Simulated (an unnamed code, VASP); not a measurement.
**Te4O in VASP and in the unnamed code**

Contents of INCAR:

```
SYSTEM = Te4O
PREC = Accurate ; ENCUT = 600
EDIFF = 1E-6 ; ISMEAR = 0
SIGMA = 0.1 ; LREAL = .FALSE.
LASPH = .TRUE. ; NELM = 100
ALGO = Normal ; ISIF = 3
LWAVE = .FALSE. ; LCHARG = .FALSE.
GGA = PE ; IBRION = 2
NSW = 90 ; EDIFFG = -0.04
```

Contents of KPOINTS:

```
regular mesh
0
G
  4 4 4
  0 0 0
```

File POSCAR:

```
Te4O
1.0
    5.4381208000      0.0000000000      0.0000000000
    0.0000000000      5.4381208000      0.0000000000
    0.0000000000      0.0000000000      5.4381208000
Te O
4 1
Direct
    0.2500000000      0.2500000000      0.2500000000
    0.7500000000      0.7500000000      0.2500000000
    0.2500000000      0.7500000000      0.7500000000
    0.7500000000      0.2500000000      0.7500000000
    0.0000000000      0.0000000000      0.0000000000
```

Input for the unnamed code:

```yaml
crystal:
  lattice:
    - [5.4381208, 0.0, 0.0]
    - [0.0, 5.4381208, 0.0]
    - [0.0, 0.0, 5.4381208]
  atoms:
    - { symbol: Te, position: [0.25, 0.25, 0.25] }
    - { symbol: Te, position: [0.75, 0.75, 0.25] }
    - { symbol: Te, position: [0.25, 0.75, 0.75] }
    - { symbol: Te, position: [0.75, 0.25, 0.75] }
    - { symbol: O, position: [0.0, 0.0, 0.0] }
basis:
  ecutwfc: 420
kpoints:
  mp_grid: { grid: [4, 4, 4] }
hamiltonian:
  xc: pbe
scf:
  occupations: { method: gaussian, width: 0.1 }
  lower_state_search: "off"
output:
  forces: true
  stress: true
  eigenvalues: true
relax:
  adjacent_minimum: "off"
  f_tol: 0.04
  max_steps: 70
  cell: { stress_tol: 0.4 }
```

Change from the starting cell: species swapped into the SnI4 type (P-43m, No. 215).

Alike in both runs: task relaxation of cell and atoms; functional PBE; k mesh 4 × 4 × 4; occupations gaussian, width 0.1 eV; no spin polarisation.

```csv
,VASP,unnamed code
version,VASP 6.6.1,unnamed code
potentials or method,"VASP PAW PBE potentials, release 64 (Te, O), cutoff 600 eV","scalar-relativistic, plane waves, PAW"
valence electrons in the cell,30,70
```

The unnamed code gave:

| Quantity | Value |
| --- | --- |
| gap on the k mesh at the Fermi level, each at its own relaxed structure (eV) | none |
| relaxed volume (Å³/atom) | 24.76 |
| relaxed cell length with the largest relative difference (Å) | 4.984 |

Q: Estimate VASP's values.

A: gap on the k mesh at the Fermi level, each at its own relaxed structure (eV): none; relaxed volume (Å³/atom): 24.65; relaxed cell length with the largest relative difference (Å): 4.977.

A gap of «none» marks a metal or a gap that the smearing closes. VASP's potentials hold 30 valence electrons a cell and the unnamed code's 70, so a difference there can come from the potentials and not from the codes.

Neither program's run includes spin-orbit coupling. Noted on VASP's run: the volume moved by over 15 %.

Cost of the runs:

|  | VASP | unnamed code |
| --- | --- | --- |
| wall time | not given | 45 s |
| run on | 1 core | 1 thread |
| processor | AMD EPYC 9R45 (Zen 5) | Arm Neoverse V1 |
| launch command | `mpirun -np 1 vasp_std > vasp.out` | `dft run input.yaml --threads 1 --pin off --max-ram 2048MiB --backend cpu --events-out ev --progress --plain --runs-dir out` |

Each time is that of a single run on a host shared with other jobs, which can slow it. The unnamed code's time covers its whole relaxation, of 6 steps. The unnamed code was a development build.
